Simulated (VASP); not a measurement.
Set up this calculation in VASP 6.6.1, as the native input.

```yaml
Task: single point
Functional: PBE
Potentials_or_basis: VASP PAW PBE potentials, release 64 (Cd, Te)
Cutoff: 520 eV
k_mesh: 9 × 9 × 9
Occupations: gaussian, width 0.03 eV
Spin: non-collinear spin, zero start, spin-orbit coupling
Starting_moments: "[[0.0, 0.0, 0.0], [0.0, 0.0, 0.0]] μB"
Dipole_correction: no
Further_INCAR_settings: ALGO = Normal; EDIFF = 1e-06; NBANDS = 30
```

The structure of CdTe lies in POSCAR:

```
CdTe
1.0
    0.0000000000      3.2210570000      3.2210570000
    3.2210570000      0.0000000000      3.2210570000
    3.2210570000      3.2210570000      0.0000000000
Cd Te
1 1
Direct
    0.0000000000      0.0000000000      0.0000000000
    0.2500000000      0.2500000000      0.2500000000
```

These files were run (other wordings do the same):

INCAR

```
  PREC = Accurate
  ENCUT = 520
  EDIFF = 1E-6
  ISMEAR = 0
  SIGMA = 0.03
  LREAL = False
  LASPH = True
  NELM = 150
  ALGO = Normal
  ISIF = 2
  LWAVE = False
  LCHARG = True
  MAGMOM = 0 0 0 0 0 0
  LORBIT = 11
  LSORBIT = True
  GGA_COMPAT = False
  LORBMOM = True
  GGA = PE
  LVHAR = True
  NBANDS = 30
```

KPOINTS

```
Automatic mesh
0
Gamma
  9 9 9
```

Potentials or basis: VASP PAW PBE potentials, release 64 (Cd, Te).

Run with:

```bash
$ cat potpaw_PBE.64/Cd/POTCAR potpaw_PBE.64/Te/POTCAR > POTCAR
$ mpirun -np 1 vasp_ncl > vasp.out
```

It gave:

* Pressure: 3.6 GPa
* Net moment: 0.00 μB per cell
* Valence electrons inside the program's atomic spheres: Cd 10.33; Te 3.44

Caveat: the cell stands under pressure.

Wall time 2.5 min on 1 thread of Intel(R) Xeon(R) Platinum 8488C (Sapphire Rapids), with other jobs on the host, peak memory 0.47 GiB.
